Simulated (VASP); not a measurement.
Write the native input for VASP 6.6.1 that does the following.

```
Task                   : relaxation of cell and atoms
Functional             : PBEsol
Potentials or basis    : VASP PAW PBE potentials, release 64 (Os)
Cutoff                 : 600 eV
k mesh                 : 18 × 18 × 10
Occupations            : fermi-dirac, width 0.05 eV
Spin                   : no spin polarisation
Dipole correction      : no
Further INCAR settings : ALGO = Normal; EDIFF = 1e-07; IBRION = 2; EDIFFG = -0.02; NSW = 80; ISIF = 3
```

The structure of Os lies in POSCAR:

```
Os
1.0
    2.7341000000      0.0000000000      0.0000000000
   -1.3670500000      2.3678000000      0.0000000000
    0.0000000000      0.0000000000      4.3197000000
Os
2
Direct
    0.3333333333      0.6666666667      0.2500000000
    0.6666666667      0.3333333333      0.7500000000
```

One way to write it, as run:

INCAR

```
SYSTEM = Os
  PREC = Accurate
  ENCUT = 600
  EDIFF = 1E-7
  ISMEAR = -1
  SIGMA = 0.05
  LREAL = .False.
  LASPH = .True.
  NELM = 60
  ALGO = Normal
  ISIF = 3
  LWAVE = .False.
  LCHARG = .False.
  GGA = PS
  IBRION = 2
  NSW = 80
  EDIFFG = -0.02
```

KPOINTS

```
regular mesh
0
Gamma
  18 18 10
  0 0 0
```

Potentials or basis: VASP PAW PBE potentials, release 64 (Os).

The run is started by

```console
$ cat potpaw_PBE.64/Os/POTCAR > POTCAR
$ mpirun -np 1 vasp_std > vasp.out
```

Results of the run:

The relaxed volume is 13.91 Å³/atom and the relaxed cell is a = 2.729 Å, b = 2.729 Å, c = 4.313 Å, α = 90.00°, β = 90.00°, γ = 120.00°. The space group after relaxing (to 0.1 Å) is P6_3/mmc (No. 194) and the energy gained by relaxing is 0.5 meV/atom. The ionic steps are 3. The pressure after relaxing is 0.0 GPa and the band gap on the k mesh is zero (bands 8 and 9 overlap by 3.98 eV).

Caveat: the PAW data sets were made with another functional, which shifts forces and pressure a little; spin-orbit coupling is left out, which moves the levels of the heavy elements.

Run time: 83 s on 1 thread of AMD EPYC 9R45 96-Core Processor (Zen 5), with other jobs on the host, peak memory 0.2 GiB.
